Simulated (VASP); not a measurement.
# SnO (P4/nmm) in VASP: single point with PBE

Aim: the single point of SnO with PBE.

Everything below comes from runs of VASP 6.6.1. Logs are shortened: lines on timing, memory, paths and dates and some standing lists are left out, and cuts for length are marked.

### Step 1. The cell of the first run

Symmetry: P4/nmm, No. 129, tetragonal system. The conventional cell has a = 3.799 Å, b = 3.799 Å, c = 4.841 Å, α = 90.00°, β = 90.00°, γ = 90.00°. Sn (site symmetry 4mm) has 4 O at 2.22 Å within 2.9 Å. Within 2.9 Å of O (site symmetry -4m2) lie 4 Sn at 2.22 Å and 4 O at 2.69 Å.

### Step 2. Single point, PBE

File POSCAR:

```
SnO
1.0
    3.7986000000      0.0000000000      0.0000000000
    0.0000000000      3.7986000000      0.0000000000
    0.0000000000      0.0000000000      4.8408000000
Sn O
2 2
Direct
    0.5000000000      0.0000000000      0.2369000000
    0.0000000000      0.5000000000      0.7631000000
    0.0000000000      0.0000000000      0.0000000000
    0.5000000000      0.5000000000      0.0000000000
```

File INCAR.step1:

```
PREC = Accurate
ENCUT = 520
EDIFF = 1E-6
ISMEAR = 0
SIGMA = 0.01
LREAL = F
LASPH = T
NELM = 120
ALGO = Normal
ISIF = 2
LWAVE = F
LCHARG = T
GGA = PE
NBANDS = 28
GGA_COMPAT = F
NEDOS = 2001
LORBIT = 11
```

File KPOINTS.step1:

```
regular mesh
0
Gamma
  6 6 4
```

File INCAR.step2:

```
PREC = Accurate
ENCUT = 520
EDIFF = 1E-6
ISMEAR = -5
SIGMA = 0.01
LREAL = F
LASPH = T
NELM = 120
ALGO = Normal
ISIF = 2
LWAVE = F
LCHARG = F
GGA = PE
LORBIT = 11
NEDOS = 2001
ICHARG = 11
GGA_COMPAT = F
```

File KPOINTS.step2:

```
regular mesh
0
Gamma
  9 9 6
```

Potentials or basis: VASP PAW PBE potentials, release 64 (Sn_d, O).

On the command line:

```console
> cat potpaw_PBE.64/Sn_d/POTCAR potpaw_PBE.64/O/POTCAR > POTCAR
> cp INCAR.step1 INCAR
> cp KPOINTS.step1 KPOINTS
> mpirun -np 1 vasp_std > vasp.out
> cp INCAR.step2 INCAR
> cp KPOINTS.step2 KPOINTS
> mpirun -np 1 vasp_std > vasp.out
```

OUTCAR:

```text
PREC = Accurate
   ENCUT = 520
   EDIFF = 1E-6
   ISMEAR = -5
   LREAL = F
   LASPH = T
   NELM = 120
   ISIF = 2
   GGA = PE
   LORBIT = 11
   ICHARG = 11

 ion  position               nearest neighbor table
   1  0.500  0.000  0.237-   3 2.22   4 2.22   4 2.22   3 2.22   2 3.53   2 3.53   2 3.53   2 3.53
                             2 3.70   2 3.70   2 3.70   2 3.70
   2  0.000  0.500  0.763-   3 2.22   4 2.22   3 2.22   4 2.22   1 3.53   1 3.53   1 3.53   1 3.53
                             1 3.70   1 3.70   1 3.70   1 3.70
   3  0.000  0.000  0.000-   1 2.22   2 2.22   2 2.22   1 2.22
   4  0.500  0.500  0.000-   1 2.22   2 2.22   1 2.22   2 2.22

  LATTYP: Found a simple tetragonal cell.
 ALAT       =     3.7986000000
 C/A-ratio  =     1.2743642395

  Lattice vectors:

 A1 = (   3.7986000000,   0.0000000000,   0.0000000000)
 A2 = (   0.0000000000,   3.7986000000,   0.0000000000)
 A3 = (   0.0000000000,   0.0000000000,   4.8408000000)

Analysis of symmetry for initial positions (statically):
=====================================================================
 Subroutine PRICEL returns:
 Original cell was already a primitive cell.

 Routine SETGRP: Setting up the symmetry group for a
 simple tetragonal supercell.

 Subroutine GETGRP returns: Found 16 space group operations
 (whereof  8 operations were pure point group operations)
 out of a pool of 16 trial point group operations.

The static configuration has the point symmetry D_2d.
 The point group associated with its full space group is D_4h.

Analysis of symmetry for dynamics (positions and initial velocities):
=====================================================================
 Subroutine PRICEL returns:
 Original cell was already a primitive cell.

 Routine SETGRP: Setting up the symmetry group for a
 simple tetragonal supercell.

 Subroutine GETGRP returns: Found 16 space group operations
 (whereof  8 operations were pure point group operations)
 out of a pool of 16 trial point group operations.

The dynamic configuration has the point symmetry D_2d.
 The point group associated with its full space group is D_4h.

 Subroutine INISYM returns: Found 16 space group operations
 (whereof  8 operations are pure point group operations),
 and found     1 'primitive' translations

----------------------------------------------------------------------------------------

                                     Primitive cell

  volume of cell :      69.8497
[... 103 lines left out ...]
   POTIM  = 0.5000    time-step for ionic-motion
   TEBEG  =    0.0;   TEEND  =   0.0 temperature during run
   PSTRESS=    0.0 pullay stress
   NELECT =      40.0000    total number of electrons
   NUPDOWN=      -1.0000    fix difference up-down
   EMIN   =  10.00;   EMAX   =-10.00  energy-range for DOS
   EFERMI =   0.00;   METHOD = LEGACY
   ISMEAR =    -5;   SIGMA  =   0.01  broadening in eV -4-tet -1-fermi 0-gaus
   EFERMI_NEDOS =   21; number of points for ismear=-14 and -15
   IALGO  =     38    algorithm
   IMIX   =      4    mixing-type and parameters
     AMIX     =   0.40;   BMIX     =  1.00
     AMIX_MAG =   1.60;   BMIX_MAG =  1.00
  volume/ion in A,a.u.               =      17.46       117.84
  Fermi-wavevector in a.u.,A,eV,Ry     =   1.359482  2.569048 25.146163  1.848191
  Thomas-Fermi vector in A             =   2.486226
   LORBIT       =     11    0 simple, 1 ext, 2 COOP (PROOUT), +10 PAW based schemes
   GGA     = PE    functional components
   LHFCALC =     F    Hartree Fock is set to
   AEXX    =    0.0000 exact exchange contribution
   IVDW    =     0    specifies the selected vdW correction
   LEPSILON=     F    determine dielectric tensor
   LRPA    =     F    only Hartree local field effects (RPA)
 non-spin polarized calculation
 Fermi weights with tetrahedron method with Bloechl corrections
  energy-cutoff  :      520.00
  volume of cell :       69.85
 maximum number of plane-waves:      1902

 number of electron      39.9999994 magnetization

 Free energy of the ion-electron system (eV)
  ---------------------------------------------------
  ext. energy  EPLUGINS =         0.00000000
  ---------------------------------------------------
  free energy    TOTEN  =       -22.65971434 eV

  energy without entropy =      -22.65971434  energy(sigma->0) =      -22.65971434

 E-fermi :   7.2655     XC(G=0): -10.2665

 val. band max:        7.2541165886   @ k =   0.0000   0.0000   0.0000
 cond. band min:       7.4664340111   @ k =   0.4444   0.4444   0.0000
 fundamental gap:      0.2123174225
 Fermi energy:         7.2655129483

 k-point     1 :       0.0000    0.0000    0.0000
  band No.  band energies     occupation
      1     -14.8294      2.00000
      2     -14.3705      2.00000
      3     -14.3702      2.00000
      4     -14.3702      2.00000
      5     -14.3196      2.00000
      6     -14.3134      2.00000
[... 637 lines left out ...]
     23      12.0801      0.00000
     24      12.6671      0.00000

 [... further k-points ...]

------------------------ aborting loop because EDIFF is reached ----------------------------------------

  FORCE on cell =-STRESS in cart. coord.  units (eV):
  Direction    XX          YY          ZZ          XY          YZ          ZX
  --------------------------------------------------------------------------------------
  -------------------------------------------------------------------------------------
  Total        2.3796145      2.3796145      1.8530727      0.0000000     -0.0000000      0.0000000
  in kB       54.5824379     54.5824379     42.5048771      0.0000000     -0.0000000      0.0000000
  external PRESSURE =      50.5565843 kB  Pullay stress =       0.0000000 kB

 VOLUME and BASIS-vectors are now :
 -----------------------------------------------------------------------------
  energy-cutoff  :      520.00
  volume of cell :       69.85
      direct lattice vectors                 reciprocal lattice vectors
     3.798600000  0.000000000  0.000000000     0.263254883  0.000000000  0.000000000
     0.000000000  3.798600000  0.000000000     0.000000000  0.263254883  0.000000000
     0.000000000  0.000000000  4.840800000     0.000000000  0.000000000  0.206577425

 POSITION                                       TOTAL-FORCE (eV/Angst)
 -----------------------------------------------------------------------------------
      1.89930      0.00000      1.14679         0.000000      0.000000      0.582721
      0.00000      1.89930      3.69401         0.000000      0.000000     -0.582721
      0.00000      0.00000      0.00000        -0.000000     -0.000000      0.000000
      1.89930      1.89930      0.00000        -0.000000      0.000000      0.000000
 -----------------------------------------------------------------------------------
    total drift:                               -0.000000      0.000000      0.000000

  FREE ENERGIE OF THE ION-ELECTRON SYSTEM (eV)
  ---------------------------------------------------
  free  energy   TOTEN  =       -22.6597143405 eV

  energy  without entropy=      -22.6597143405  energy(sigma->0) =      -22.65971434

 total charge

# of ion       s       p       d       tot
------------------------------------------
    1        1.254   0.801  10.081  12.136
    2        1.254   0.801  10.081  12.136
    3        1.577   3.445   0.000   5.022
    4        1.577   3.445   0.000   5.022
--------------------------------------------------
tot          5.662   8.494  20.162  34.318
```

OSZICAR.step1:

```text
N       E                     dE             d eps       ncg     rms          rms(c)
DAV:   1     0.422553597948E+03    0.42255E+03   -0.19947E+04  1740   0.219E+03
DAV:   2     0.369623039286E+02   -0.38559E+03   -0.37010E+03  1764   0.545E+02
DAV:   3    -0.234079252135E+02   -0.60370E+02   -0.59382E+02  1916   0.181E+02
DAV:   4    -0.262764447727E+02   -0.28685E+01   -0.28536E+01  1952   0.423E+01
DAV:   5    -0.263442014308E+02   -0.67757E-01   -0.67751E-01  1844   0.697E+00    0.117E+01
DAV:   6    -0.226773383710E+02    0.36669E+01   -0.16530E+01  2704   0.445E+01    0.491E+00
DAV:   7    -0.226771285965E+02    0.20977E-03   -0.19890E+00  2012   0.855E+00    0.247E+00
DAV:   8    -0.226646618689E+02    0.12467E-01   -0.25956E-01  2268   0.352E+00    0.804E-01
DAV:   9    -0.226580287433E+02    0.66331E-02   -0.40980E-02  2612   0.218E+00    0.230E-01
DAV:  10    -0.226591439522E+02   -0.11152E-02   -0.60966E-03  2248   0.702E-01    0.118E-01
DAV:  11    -0.226589508982E+02    0.19305E-03   -0.13819E-03  2508   0.357E-01    0.212E-02
DAV:  12    -0.226589759796E+02   -0.25081E-04   -0.18497E-04  1764   0.785E-02    0.289E-02
DAV:  13    -0.226589706321E+02    0.53474E-05   -0.34855E-05  1948   0.591E-02    0.199E-03
DAV:  14    -0.226589707014E+02   -0.69243E-07   -0.35990E-06  1812   0.141E-02
   1 F= -.22658971E+02 E0= -.22658971E+02  d E =-.822726E-09
```

Run time: 86 s. Hardware: 1 thread of Intel Xeon 8481C, shared host; peak memory 0.22 GiB.

Results:

| Quantity | Value |
| --- | --- |
| Valence electrons inside the program's atomic spheres | Sn 12.14; O 5.02 |

Levels at points of the mesh, in eV from the valence-band top:
| k point | band 17 | band 18 | band 19 | band 20 | band 21 | band 22 | band 23 | band 24 |
| --- | --- | --- | --- | --- | --- | --- | --- | --- |
| (0.00, 0.00, 0.00) | -3.56 | -3.26 | -3.26 | 0.00 | 2.09 | 4.32 | 4.70 | 4.70 |
| (0.00, 0.00, 0.50) | -3.28 | -3.28 | -3.13 | -2.28 | 1.67 | 2.96 | 2.96 | 3.68 |

Caveat: spin-orbit coupling is left out, which moves the levels of the heavy elements.
